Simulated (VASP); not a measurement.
# BiB (P6_3mc) in VASP: further runs

BiB is run at these levels: PBEsol; tasks: single point.

All numbers are computed with VASP 6.6.1; they aren't measurements. Logs are shortened: lines on timing, memory, paths and dates and some standing lists are left out, and cuts for length are marked.

### Step 1. The cell of the first run

Symmetry: P6_3mc, No. 186, hexagonal system. The conventional cell has a = 3.866 Å, b = 3.866 Å, c = 6.375 Å, α = 90.00°, β = 90.00°, γ = 120.00°. Within 3.1 Å of B (site symmetry 3m) lie 4 Bi at 2.37 to 2.39 Å. Bi (site symmetry 3m) has 4 B at 2.37 to 2.39 Å within 3.1 Å.

### Step 2. Single point, PBEsol

INCAR

```
PREC     = Accurate       # precision mode
ENCUT    = 500            # plane-wave cutoff, eV
EDIFF    = 1E-6           # SCF threshold, eV
ISMEAR   = 0              # smearing method
SIGMA    = 0.001          # smearing width, eV
LREAL    = False          # projectors in reciprocal space
LASPH    = True           # aspherical terms in the spheres
NELM     = 120            # most SCF steps
ALGO     = Normal         # electronic algorithm
ISIF     = 2              # what is computed and relaxed
LWAVE    = False          # write WAVECAR
LCHARG   = False          # write CHGCAR
GGA      = PS             # functional
NBANDS   = 26             # bands
GGA_COMPAT= False
```

KPOINTS

```
Automatic mesh
0
Gamma
  6 6 4
```

POSCAR

```
BiB
1.0
    3.8655765066      0.0000000000      0.0000000000
   -1.9327882533      3.3476874550      0.0000000000
    0.0000000000      0.0000000000      6.3754468436
B Bi
2 2
Direct
    0.3333333333      0.6666666667      0.0002433706
    0.6666666667      0.3333333333      0.5002433706
    0.3333333333      0.6666666667      0.3747566294
    0.6666666667      0.3333333333      0.8747566294
```

Potentials or basis: VASP PAW PBE potentials, release 64 (B, Bi_d).

On the command line:

```bash
$ cat potpaw_PBE.64/B/POTCAR potpaw_PBE.64/Bi_d/POTCAR > POTCAR
$ mpirun -np 1 vasp_std > vasp.out
```

OUTCAR:

```text
PREC = Accurate
   ENCUT = 500
   EDIFF = 1E-6
   ISMEAR = 0
   LREAL = False
   LASPH = True
   NELM = 120
   ISIF = 2
   GGA = PS

 ion  position               nearest neighbor table
   1  0.333  0.667  0.000-   4 2.37   4 2.37   4 2.37   3 2.39
   2  0.667  0.333  0.500-   3 2.37   3 2.37   3 2.37   4 2.39
   3  0.333  0.667  0.375-   2 2.37   2 2.37   2 2.37   1 2.39   4 3.89   4 3.89   4 3.89   4 3.89
                             4 3.89   4 3.89
   4  0.667  0.333  0.875-   1 2.37   1 2.37   1 2.37   2 2.39   3 3.89   3 3.89   3 3.89   3 3.89
                             3 3.89   3 3.89

  LATTYP: Found a hexagonal cell.
 ALAT       =     3.8655765066
 C/A-ratio  =     1.6492874563

  Lattice vectors:

 A1 = (   3.8655765066,   0.0000000000,   0.0000000000)
 A2 = (  -1.9327882533,   3.3476874550,   0.0000000000)
 A3 = (   0.0000000000,   0.0000000000,   6.3754468436)

Analysis of symmetry for initial positions (statically):
=====================================================================
 Subroutine PRICEL returns:
 Original cell was already a primitive cell.

 Routine SETGRP: Setting up the symmetry group for a
 hexagonal supercell.

 Subroutine GETGRP returns: Found 12 space group operations
 (whereof  6 operations were pure point group operations)
 out of a pool of 24 trial point group operations.

The static configuration has the point symmetry C_3v.
 The point group associated with its full space group is C_6v.

Analysis of symmetry for dynamics (positions and initial velocities):
=====================================================================
 Subroutine PRICEL returns:
 Original cell was already a primitive cell.

 Routine SETGRP: Setting up the symmetry group for a
 hexagonal supercell.

 Subroutine GETGRP returns: Found 12 space group operations
 (whereof  6 operations were pure point group operations)
 out of a pool of 24 trial point group operations.

The dynamic configuration has the point symmetry C_3v.
 The point group associated with its full space group is C_6v.

 Subroutine INISYM returns: Found 12 space group operations
 (whereof  6 operations are pure point group operations),
 and found     1 'primitive' translations

----------------------------------------------------------------------------------------

                                     Primitive cell

  volume of cell :      82.5030

  direct lattice vectors                    reciprocal lattice vectors
     3.865576507  0.000000000  0.000000000     0.258693625  0.149356834  0.000000000
    -1.932788253  3.347687455  0.000000000     0.000000000  0.298713668  0.000000000
     0.000000000  0.000000000  6.375446844     0.000000000  0.000000000  0.156851751

  length of vectors
     3.865576507  3.865576507  6.375446844     0.298713668  0.298713668  0.156851751

  position of ions in fractional coordinates (direct lattice)
     0.333333333  0.666666667  0.000243371
     0.666666667  0.333333333  0.500243371
     0.333333333  0.666666667  0.374756629
     0.666666667  0.333333333  0.874756629

  ion indices of the primitive-cell ions
   primitive index   ion index
                 1           1
                 2           2
                 3           3
                 4           4

----------------------------------------------------------------------------------------

 KPOINTS: Automatic mesh

Automatic generation of k-mesh.
 Grid dimensions read from file:
 generate k-points for:    6    6    4

 Generating k-lattice:

  Cartesian coordinates                     Fractional coordinates (reciprocal lattice)
     0.043115604  0.024892806  0.000000000     0.166666667 -0.000000000  0.000000000
     0.000000000  0.049785611  0.000000000     0.000000000  0.166666667  0.000000000
     0.000000000  0.000000000  0.039212938     0.000000000  0.000000000  0.250000000

  Length of vectors
     0.049785611  0.049785611  0.039212938

  Shift w.r.t. Gamma in fractional coordinates (k-lattice)
     0.000000000  0.000000000  0.000000000

 Subroutine IBZKPT returns following result:
 ===========================================

 Found     21 irreducible k-points:

 Following reciprocal coordinates:
            Coordinates               Weight
  0.000000  0.000000  0.000000      1.000000
  0.166667  0.000000  0.000000      6.000000
  0.333333  0.000000  0.000000      6.000000
  0.500000  0.000000  0.000000      3.000000
  0.166667  0.166667  0.000000      6.000000
  0.333333  0.166667  0.000000     12.000000
[... 13 lines left out ...]
  0.333333  0.166667  0.500000     12.000000
  0.333333  0.333333  0.500000      2.000000
   k-points           NKPTS =     21   k-points in BZ     NKDIM =     21   number of bands    NBANDS=     26
   number of dos      NEDOS =    301   number of ions     NIONS =      4
   total plane-waves  NPLWV =  37632
   dimension x,y,z NGX =    28 NGY =   28 NGZ =   48
   dimension x,y,z NGXF=    56 NGYF=   56 NGZF=   96
   ions per type =               2   2
   NGX,Y,Z   is equivalent  to a cutoff of  12.04, 12.04, 12.52 a.u.
   NGXF,Y,Z  is equivalent  to a cutoff of  24.08, 24.08, 25.03 a.u.
 SYSTEM =  unknown system
   PREC   = accura    normal or accurate (medium, high low for compatibility)
   ISTART =      0    job   : 0-new  1-cont  2-samecut
   ICHARG =      2    charge: 1-file 2-atom 10-const
   ISPIN  =      1    spin polarized calculation?
   LNONCOLLINEAR =      F non collinear calculations
   LSORBIT =      F    spin-orbit coupling
   LASPH  =      T    aspherical Exc in radial PAW
   ENCUT  =  500.0 eV  36.75 Ry    6.06 a.u.   7.05  7.05 11.62*2*pi/ulx,y,z
   NELM   =    120;   NELMIN=  2; NELMDL= -5     # of ELM steps
   EDIFF  = 0.1E-05   stopping-criterion for ELM
   LREAL  =      F    real-space projection
   EDIFFG = 0.1E-04   stopping-criterion for IOM
   NSW    =      0    number of steps for IOM
   IBRION =     -1    ionic relax: 0-MD 1-quasi-New 2-CG
   NFREE  =      0    steps in history (QN), initial steepest desc. (CG)
   ISIF   =      2    stress and relaxation
   ISYM   =      2    0-nonsym 1-usesym 2-fastsym
   POTIM  = 0.5000    time-step for ionic-motion
   TEBEG  =    0.0;   TEEND  =   0.0 temperature during run
   PSTRESS=    0.0 pullay stress
   NELECT =      36.0000    total number of electrons
   NUPDOWN=      -1.0000    fix difference up-down
   EMIN   =  10.00;   EMAX   =-10.00  energy-range for DOS
   EFERMI =   0.00;   METHOD = LEGACY
   ISMEAR =     0;   SIGMA  =   0.00  broadening in eV -4-tet -1-fermi 0-gaus
   EFERMI_NEDOS =   21; number of points for ismear=-14 and -15
   IALGO  =     38    algorithm
   IMIX   =      4    mixing-type and parameters
     AMIX     =   0.40;   BMIX     =  1.00
     AMIX_MAG =   1.60;   BMIX_MAG =  1.00
  volume/ion in A,a.u.               =      20.63       139.19
  Fermi-wavevector in a.u.,A,eV,Ry     =   1.241707  2.346486 20.977950  1.541836
  Thomas-Fermi vector in A             =   2.376093
   LORBIT       =      0    0 simple, 1 ext, 2 COOP (PROOUT), +10 PAW based schemes
   GGA     = PS    functional components
   LHFCALC =     F    Hartree Fock is set to
   AEXX    =    0.0000 exact exchange contribution
   IVDW    =     0    specifies the selected vdW correction
   LEPSILON=     F    determine dielectric tensor
   LRPA    =     F    only Hartree local field effects (RPA)
 non-spin polarized calculation
 Gauss-broadening in eV      SIGMA  =   0.00
  energy-cutoff  :      500.00
  volume of cell :       82.50
 maximum number of plane-waves:      2118
   NGX = 15   NGY = 15   NGZ = 23

 number of electron      36.0000000 magnetization

 Free energy of the ion-electron system (eV)
  ---------------------------------------------------
  ext. energy  EPLUGINS =         0.00000000
  ---------------------------------------------------
  free energy    TOTEN  =       -19.46238337 eV

  energy without entropy =      -19.46238337  energy(sigma->0) =      -19.46238337

 E-fermi :   7.1783     XC(G=0): -10.2137

 val. band max:        7.1527582199   @ k =   0.0000   0.0000   0.0000
 cond. band min:       7.1993348028   @ k =   0.0000   0.0000   0.0000
 fundamental gap:      0.0465765828
 Fermi energy:         7.1783249685

 k-point     1 :       0.0000    0.0000    0.0000
  band No.  band energies     occupation
      1     -16.0343      2.00000
      2     -16.0289      2.00000
      3     -16.0227      2.00000
      4     -16.0227      2.00000
      5     -16.0099      2.00000
      6     -16.0099      2.00000
[... 18 lines left out ...]
     25      11.9360      0.00000
     26      12.8336      0.00000

 k-point     2 :       0.1667    0.0000    0.0000
  band No.  band energies     occupation
      1     -16.0383      2.00000
      2     -16.0251      2.00000
      3     -16.0209      2.00000
      4     -16.0120      2.00000
      5     -15.9973      2.00000
      6     -15.9946      2.00000
[... 18 lines left out ...]
     25      12.9018      0.00000
     26      13.2967      0.00000

 k-point     3 :       0.3333    0.0000    0.0000
  band No.  band energies     occupation
      1     -16.0543      2.00000
      2     -16.0281      2.00000
      3     -16.0056      2.00000
      4     -16.0029      2.00000
      5     -15.9760      2.00000
      6     -15.9667      2.00000
[... 18 lines left out ...]
     25      13.5607      0.00000
     26      14.2951      0.00000

 k-point     4 :       0.5000    0.0000    0.0000
  band No.  band energies     occupation
      1     -16.0616      2.00000
      2     -16.0325      2.00000
      3     -16.0031      2.00000
      4     -16.0012      2.00000
      5     -15.9702      2.00000
      6     -15.9613      2.00000
[... 18 lines left out ...]
     25      14.2734      0.00000
     26      14.9715      0.00000
[... 409 lines left out ...]
      1     -16.0369      2.00000
      2     -16.0369      2.00000
      3     -16.0020      2.00000
      4     -16.0020      2.00000
      5     -15.9864      2.00000
      6     -15.9864      2.00000
[... 18 lines left out ...]
     25      12.8228      0.00000
     26      12.8228      0.00000

 k-point    20 :       0.3333    0.1667    0.5000
  band No.  band energies     occupation
      1     -16.0389      2.00000
      2     -16.0389      2.00000
      3     -15.9915      2.00000
      4     -15.9915      2.00000
      5     -15.9809      2.00000
      6     -15.9809      2.00000
[... 18 lines left out ...]
     25      13.6170      0.00000
     26      13.6170      0.00000

 k-point    21 :       0.3333    0.3333    0.5000
  band No.  band energies     occupation
      1     -16.0302      2.00000
      2     -16.0302      2.00000
      3     -15.9874      2.00000
      4     -15.9874      2.00000
      5     -15.9778      2.00000
      6     -15.9778      2.00000
[... 18 lines left out ...]
     25      14.1706      0.00000
     26      14.1706      0.00000

------------------------ aborting loop because EDIFF is reached ----------------------------------------

  FORCE on cell =-STRESS in cart. coord.  units (eV):
  Direction    XX          YY          ZZ          XY          YZ          ZX
  --------------------------------------------------------------------------------------
  -------------------------------------------------------------------------------------
  Total       -0.7924374     -0.7924374     -0.9610838      0.0000000      0.0000000     -0.0000000
  in kB      -15.3888347    -15.3888347    -18.6638835      0.0000000      0.0000000     -0.0000000
  external PRESSURE =     -16.4805176 kB  Pullay stress =       0.0000000 kB

 VOLUME and BASIS-vectors are now :
 -----------------------------------------------------------------------------
  energy-cutoff  :      500.00
  volume of cell :       82.50
      direct lattice vectors                 reciprocal lattice vectors
     3.865576507  0.000000000  0.000000000     0.258693625  0.149356834  0.000000000
    -1.932788253  3.347687455  0.000000000     0.000000000  0.298713668  0.000000000
     0.000000000  0.000000000  6.375446844     0.000000000  0.000000000  0.156851751

 POSITION                                       TOTAL-FORCE (eV/Angst)
 -----------------------------------------------------------------------------------
     -0.00000      2.23179      0.00155         0.000000     -0.000000     -0.009788
      1.93279      1.11590      3.18928        -0.000000     -0.000000     -0.009788
     -0.00000      2.23179      2.38924        -0.000000      0.000000      0.009788
      1.93279      1.11590      5.57696         0.000000      0.000000      0.009788
 -----------------------------------------------------------------------------------
    total drift:                               -0.000000      0.000000      0.000228

  FREE ENERGIE OF THE ION-ELECTRON SYSTEM (eV)
  ---------------------------------------------------
  free  energy   TOTEN  =       -19.4623833665 eV

  energy  without entropy=      -19.4623833665  energy(sigma->0) =      -19.46238337
```

Run time: 29 s. Hardware: 1 thread of Intel Xeon (Emerald Rapids), shared host; peak memory 0.2 GiB.

Results:

* Free energy: -19.4624 eV
* Pressure: -1.6 GPa
* Largest force: 0.010 eV/Å
* Band gap on the k mesh: 0.05 eV

Forces on the atoms (eV/Å):
```
B    0.000  0.000 -0.010
B    0.000  0.000 -0.010
Bi   0.000  0.000  0.010
Bi   0.000  0.000  0.010
```

Caveat: the structure was generated, so it needn't be the stable form of BiB; the PAW data sets were made with another functional, which shifts forces and pressure a little; spin-orbit coupling is left out, which moves the levels of the heavy elements.

### Step 3. Single point, PBEsol

INCAR

```
PREC = Accurate ; ENCUT = 500
EDIFF = 1E-6 ; ISMEAR = -1
SIGMA = 0.02 ; LREAL = False
LASPH = True ; NELM = 120
ALGO = Normal ; ISIF = 2
LWAVE = False ; LCHARG = True
GGA = PS ; LELF = True
LVHAR = True ; NBANDS = 26
GGA_COMPAT = False
```

KPOINTS is that of step 2.

POSCAR is that of step 2.

Potentials or basis: VASP PAW PBE potentials, release 64 (B, Bi_d).

On the command line:

```bash
$ cat potpaw_PBE.64/B/POTCAR potpaw_PBE.64/Bi_d/POTCAR > POTCAR
$ mpirun -np 1 vasp_std > vasp.out
```

Run time: 48 s. Hardware: 1 thread of Intel Xeon (Emerald Rapids), shared host; peak memory 0.2 GiB.

The run converged. Its results:

- Free energy: -19.4626 eV
- Pressure: -1.6 GPa
- Largest force: 0.010 eV/Å
- Band gap on the k mesh: 0.05 eV

Forces in eV/Å, atoms in the order of the input:
```
B    0.000  0.000 -0.010
B    0.000  0.000 -0.010
Bi   0.000  0.000  0.010
Bi   0.000  0.000  0.010
```

Stress tensor (GPa, compression positive):
```
-1.47  0.00  0.00
 0.00 -1.47  0.00
 0.00  0.00 -1.92
```

Levels at points of the mesh, in eV from the valence-band top:
```csv
k point,band 16,band 17,band 18,band 19,band 20,band 21
"(0.00, 0.00, 0.00)",-0.23,0.00,0.00,0.05,0.36,2.49
"(0.50, 0.00, 0.00)",-3.57,-3.20,-1.73,0.53,1.62,3.10
"(0.00, 0.00, 0.50)",-1.04,-1.04,-1.04,0.72,0.72,3.61
"(0.50, 0.00, 0.50)",-2.88,-2.80,-2.80,0.55,0.55,2.25
```

Caveat: the structure was generated, so it needn't be the stable form of BiB; the PAW data sets were made with another functional, which shifts forces and pressure a little; spin-orbit coupling is left out, which moves the levels of the heavy elements.
